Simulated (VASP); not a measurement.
# NbAs (I4_1md) in VASP: notebook, part 2 of 3

VASP 6.6.1.

### Step 3. Single point, r2SCAN

This run uses another cell than the first one, of 17.23 Å³/atom, 1.021 times its volume.

Contents of POSCAR:

```
NbAs
1.0
   -1.7168170200      1.7168170200      5.8469436500
    1.7168170200     -1.7168170200      5.8469436500
    1.7168170200      1.7168170200     -5.8469436500
Nb As
2 2
Direct
   -0.0009193447     -0.0009193447      0.0000000000
    0.7490806553      0.2490806553      0.5000000000
    0.4169193447      0.4169193447      0.0000000000
    0.1669193447      0.6669193447      0.5000000000
```

Contents of INCAR.step1:

```
ALGO = Normal
EDIFF = 1E-4
ENCUT = 520
GGA = PE
ISMEAR = -1
LASPH = T
LCHARG = F
LREAL = F
LWAVE = T
NBANDS = 26
NELM = 80
PREC = Accurate
SIGMA = 0.1
```

Contents of INCAR.step2:

```
ALGO = Normal
EDIFF = 1E-6
ENCUT = 520
ISIF = 2
ISMEAR = -1
ISTART = 1
LASPH = T
LCHARG = F
LMIXTAU = T
LREAL = F
LWAVE = F
METAGGA = R2SCAN
NBANDS = 26
NELM = 80
PREC = Accurate
SIGMA = 0.1
```

Contents of KPOINTS:

```
k-points
0
Gamma
  11 11 11
```

Potentials or basis: VASP PAW PBE potentials, release 64 (Nb_sv, As).

Run with:

```
> cat potpaw_PBE.64/Nb_sv/POTCAR potpaw_PBE.64/As/POTCAR > POTCAR
> cp INCAR.step1 INCAR
> mpirun -np 1 vasp_std > vasp.out
> cp INCAR.step2 INCAR
> mpirun -np 1 vasp_std > vasp.out
```

OUTCAR:

```text
EDIFF = 1E-6
   ENCUT = 520
   ISIF = 2
   ISMEAR = -1
   ISTART = 1
   LASPH = T
   LREAL = F
   METAGGA = R2SCAN
   NELM = 80
   PREC = Accurate

 ion  position               nearest neighbor table
   1  0.999  0.999  0.000-   4 2.61   4 2.61   3 2.61   3 2.61   3 2.61   3 2.61
   2  0.749  0.249  0.500-   3 2.61   3 2.61   4 2.61   4 2.61   4 2.61   4 2.61
   3  0.417  0.417  0.000-   2 2.61   2 2.61   1 2.61   1 2.61   1 2.61   1 2.61
   4  0.167  0.667  0.500-   1 2.61   1 2.61   2 2.61   2 2.61   2 2.61   2 2.61

  LATTYP: Found a body centered tetragonal cell.
 ALAT       =     3.4336340400
 C/A-ratio  =     3.4056883068

  Lattice vectors:

 A1 = (  -1.7168170200,   1.7168170200,   5.8469436500)
 A2 = (   1.7168170200,  -1.7168170200,   5.8469436500)
 A3 = (   1.7168170200,   1.7168170200,  -5.8469436500)

Analysis of symmetry for initial positions (statically):
=====================================================================
 Subroutine PRICEL returns:
 Original cell was already a primitive cell.

 Routine SETGRP: Setting up the symmetry group for a
 body centered tetragonal supercell.

 Subroutine GETGRP returns: Found  8 space group operations
 (whereof  4 operations were pure point group operations)
 out of a pool of 16 trial point group operations.

The static configuration has the point symmetry C_2v.
 The point group associated with its full space group is C_4v.

Analysis of symmetry for dynamics (positions and initial velocities):
=====================================================================
 Subroutine PRICEL returns:
 Original cell was already a primitive cell.

 Routine SETGRP: Setting up the symmetry group for a
 body centered tetragonal supercell.

 Subroutine GETGRP returns: Found  8 space group operations
 (whereof  4 operations were pure point group operations)
 out of a pool of 16 trial point group operations.

The dynamic configuration has the point symmetry C_2v.
[... 121 lines left out ...]
   IALGO  =     38    algorithm
   IMIX   =      4    mixing-type and parameters
     AMIX     =   0.40;   BMIX     =  1.00
     AMIX_MAG =   1.60;   BMIX_MAG =  1.00
  volume/ion in A,a.u.               =      17.23       116.30
  Fermi-wavevector in a.u.,A,eV,Ry     =   1.318348  2.491316 23.647485  1.738041
  Thomas-Fermi vector in A             =   2.448324
   LORBIT       =      0    0 simple, 1 ext, 2 COOP (PROOUT), +10 PAW based schemes
   METAGGA = R2SCAN    functional components
   LHFCALC =     F    Hartree Fock is set to
   AEXX    =    0.0000 exact exchange contribution
   IVDW    =     0    specifies the selected vdW correction
   LEPSILON=     F    determine dielectric tensor
   LRPA    =     F    only Hartree local field effects (RPA)
 non-spin polarized calculation
  energy-cutoff  :      520.00
  volume of cell :       68.93
 maximum number of plane-waves:      1881
   NGX = 23   NGY = 23   NGZ = 23

 number of electron      36.0000000 magnetization

 Free energy of the ion-electron system (eV)
  ---------------------------------------------------
  ext. energy  EPLUGINS =         0.00000000
  ---------------------------------------------------
  free energy    TOTEN  =       -82.26360900 eV

  energy without entropy =      -82.23840267  energy(sigma->0) =      -82.25100583

 E-fermi :   9.7339     XC(G=0): -12.7013

 val. band max:        9.7151152842   @ k =  -0.0909   0.4545   0.0909
 cond. band min:       9.7405077381   @ k =  -0.0909  -0.4545   0.0909
 fundamental gap:      0.0253924539
 Fermi energy:         9.7338574774

 k-point     1 :       0.0000    0.0000    0.0000
  band No.  band energies     occupation
      1     -47.2526      2.00000
      2     -47.2204      2.00000
      3     -22.7832      2.00000
      4     -22.6464      2.00000
      5     -22.6464      2.00000
      6     -22.4923      2.00000
[... 685 lines left out ...]
     25      13.8031      0.00000
     26      15.2328      0.00000

 [... further k-points ...]

------------------------ aborting loop because EDIFF is reached ----------------------------------------

  FORCE on cell =-STRESS in cart. coord.  units (eV):
  Direction    XX          YY          ZZ          XY          YZ          ZX
  --------------------------------------------------------------------------------------
  -------------------------------------------------------------------------------------
  Total        1.6704775      1.6704775      1.3393567      0.0000000      0.0000000      0.0000000
  in kB       38.8252527     38.8252527     31.1293405      0.0000000      0.0000000      0.0000000
  external PRESSURE =      36.2599486 kB  Pullay stress =       0.0000000 kB

 VOLUME and BASIS-vectors are now :
 -----------------------------------------------------------------------------
  energy-cutoff  :      520.00
  volume of cell :       68.93
      direct lattice vectors                 reciprocal lattice vectors
    -1.716817020  1.716817020  5.846943650     0.000000000  0.291236628  0.085514763
     1.716817020 -1.716817020  5.846943650     0.291236628  0.000000000  0.085514763
     1.716817020  1.716817020 -5.846943650     0.291236628  0.291236628  0.000000000

 POSITION                                       TOTAL-FORCE (eV/Angst)
 -----------------------------------------------------------------------------------
      0.00000      0.00000     11.68314         0.000000      0.000000      0.006211
      0.00000      1.71682      2.91272        -0.000000     -0.000000      0.006211
      0.00000      0.00000      4.87541        -0.000000      0.000000     -0.006211
      1.71682      0.00000      1.95194         0.000000     -0.000000     -0.006211
 -----------------------------------------------------------------------------------
    total drift:                                0.000000      0.000000     -0.000536

  FREE ENERGIE OF THE ION-ELECTRON SYSTEM (eV)
  ---------------------------------------------------
  free  energy   TOTEN  =       -82.2636089973 eV

  energy  without entropy=      -82.2384026692  energy(sigma->0) =      -82.25100583
```

OUTCAR.step1:

```text
EDIFF = 1E-4
   ENCUT = 520
   GGA = PE
   ISMEAR = -1
   LASPH = T
[... 925 lines left out ...]
      0.00000      0.00000     11.68314        -0.000000     -0.000000     -0.014635
      0.00000      1.71682      2.91272         0.000000      0.000000     -0.014635
      0.00000      0.00000      4.87541         0.000000      0.000000      0.014635
      1.71682      0.00000      1.95194        -0.000000     -0.000000      0.014635
 -----------------------------------------------------------------------------------
    total drift:                                0.000000      0.000000      0.000064

  FREE ENERGIE OF THE ION-ELECTRON SYSTEM (eV)
  ---------------------------------------------------
  free  energy   TOTEN  =       -32.5089724144 eV

  energy  without entropy=      -32.4799904715  energy(sigma->0) =      -32.49448144
```

Wall time 17 min (1 thread of Intel Xeon Platinum 8488C (Sapphire Rapids), shared host); peak memory 0.48 GiB.

What came out:

```yaml
Free_energy: -82.2636 eV
Pressure: 3.6 GPa
Largest_force: 0.006 eV/Å
Band_gap_on_the_k_mesh: zero (filled and empty bands overlap)
```

Forces in eV/Å, atoms in the order of the input:
```
Nb   0.000  0.000  0.006
Nb   0.000  0.000  0.006
As   0.000  0.000 -0.006
As   0.000  0.000 -0.006
```

Stress tensor (GPa, compression positive):
```
3.88 0.00 0.00
0.00 3.88 0.00
0.00 0.00 3.11
```

Caveat: the PAW data sets were made with another functional, which shifts forces and pressure a little.

### Step 4. Single point, r2SCAN

This run uses another cell than the first one, of 17.59 Å³/atom, 1.042 times its volume.

Contents of POSCAR:

```
NbAs
1.0
   -1.7284174900      1.7284174900      5.8864512300
    1.7284174900     -1.7284174900      5.8864512300
    1.7284174900      1.7284174900     -5.8864512300
Nb As
2 2
Direct
   -0.0008483400     -0.0008483400      0.0000000000
    0.7491516600      0.2491516600      0.5000000000
    0.4168483400      0.4168483400      0.0000000000
    0.1668483400      0.6668483400      0.5000000000
```

Edit INCAR.step1 of step 3 so:

```diff
@@ -10,3 +10,3 @@
 NBANDS = 26
-NELM = 80
+NELM = 60
 PREC = Accurate
```

Edit INCAR.step2 of step 3 so:

```diff
@@ -13,3 +13,3 @@
 NBANDS = 26
-NELM = 80
+NELM = 60
 PREC = Accurate
```

KPOINTS is that of step 3.

Run with:

```
> cat potpaw_PBE.64/Nb_sv/POTCAR potpaw_PBE.64/As/POTCAR > POTCAR
> cp INCAR.step1 INCAR
> mpirun -np 1 vasp_std > vasp.out
> cp INCAR.step2 INCAR
> mpirun -np 1 vasp_std > vasp.out
```

Run time: 17 min. Hardware: 1 thread of Intel Xeon Platinum 8488C (Sapphire Rapids), shared host; peak memory 0.48 GiB.

It converged, with:

| Quantity | Value |
| --- | --- |
| Free energy | -82.2795 eV |
| Pressure | 0.0 GPa |
| Largest force | 0.004 eV/Å |
| Band gap on the k mesh | zero (band 18 reaches 9.51 eV, above the bottom of band 19 at 9.50 eV) |

Forces on the atoms (eV/Å):
```
Nb   0.000  0.000 -0.004
Nb   0.000  0.000 -0.004
As   0.000  0.000  0.004
As   0.000  0.000  0.004
```

Stress tensor (GPa, compression positive):
```
 0.02  0.00  0.00
 0.00  0.02  0.00
 0.00  0.00 -0.12
```

Levels at points of the mesh, in eV from the Fermi level:
```tsv
k point	band 16	band 17	band 18	band 19	band 20	band 21
(0.00, 0.00, 0.00)	-1.76	-1.48	-1.48	0.77	1.34	2.54
```

Caveat: the PAW data sets were made with another functional, which shifts forces and pressure a little.

### Step 5. Relaxation of cell and atoms, PBE

This run uses another cell than the first one, of 17.39 Å³/atom, 1.030 times its volume.

Contents of INCAR:

```
ALGO = Normal ; EDIFF = 1E-6
EDIFFG = -0.01 ; ENCUT = 600
GGA = PE ; IBRION = 2
ISIF = 3 ; ISMEAR = -1
LASPH = T ; LCHARG = F
LREAL = F ; LWAVE = F
NELM = 80 ; NSW = 80
PREC = Accurate ; SIGMA = 0.1
```

Contents of KPOINTS:

```
k-points
0
Gamma
  9 9 9
```

Contents of POSCAR:

```
NbAs
1.0
   -1.7258500000      1.7258500000      5.8400000000
    1.7258500000     -1.7258500000      5.8400000000
    1.7258500000      1.7258500000     -5.8400000000
Nb As
2 2
Direct
    0.0000000000      0.0000000000      0.0000000000
    0.7500000000      0.2500000000      0.5000000000
    0.4160000000      0.4160000000      0.0000000000
    0.1660000000      0.6660000000      0.5000000000
```

Run with:

```
> cat potpaw_PBE.64/Nb_sv/POTCAR potpaw_PBE.64/As/POTCAR > POTCAR
> mpirun -np 1 vasp_std > vasp.out
```

Run time: 42 min. Hardware: 1 thread of Intel Xeon Platinum 8375C at 2.90GHz (Ice Lake), shared host; peak memory 0.51 GiB.

The run converged. Its results:

```
Free energy                            : -32.5380 eV
Relaxed volume                         : 17.73 Å³/atom
Relaxed cell                           : a = 6.370 Å, b = 6.370 Å, c = 6.370 Å, α = 148.35°, β = 148.35°, γ = 45.37°
Space group after relaxing (to 0.05 Å) : I4_1md (No. 109)
Energy gained by relaxing              : 5.3 meV/atom
Ionic steps                            : 10
Pressure after relaxing                : 0.0 GPa
Largest force after relaxing           : 0.005 eV/Å
```

Forces in eV/Å, atoms in the order of the input:
```
Nb   0.000  0.000  0.005
Nb   0.000  0.000  0.005
As   0.000  0.000 -0.005
As   0.000  0.000 -0.005
```

The path:
```
step  energy change (eV)  largest force (eV/Å)  pressure (GPa)  volume (Å³)
   1              0.0000                0.2941            3.36        69.58
   2              0.0176                0.0619           -5.00        73.32
   3             -0.0193                0.1293           -0.38        71.11
   4             -0.0193                0.1322           -0.33        71.08
   5             -0.0209                0.0067            0.12        70.90
   6             -0.0210                0.0119            0.08        70.92
   7             -0.0211                0.0006           -0.10        70.98
   8             -0.0211                0.0056           -0.15        71.00
   9             -0.0212                0.0043            0.07        70.89
  10             -0.0212                0.0047            0.00        70.93
```

Final structure:
```
Nb As
1.0
    -1.73703    1.73703    5.87704
     1.73703   -1.73703    5.87704
     1.73703    1.73703   -5.87704
Nb As
2 2
Direct
  0.99888 0.99888 0.00000
  0.74888 0.24888 0.50000
  0.41712 0.41712 0.00000
  0.16712 0.66712 0.50000
```

Levels at points of the mesh, in eV from the Fermi level:
```csv
k point,band 16,band 17,band 18,band 19,band 20,band 21
"(0.00, 0.00, 0.00)",-1.63,-1.34,-1.34,0.69,1.24,2.40
```

(Part 2 of 3 ends here.)
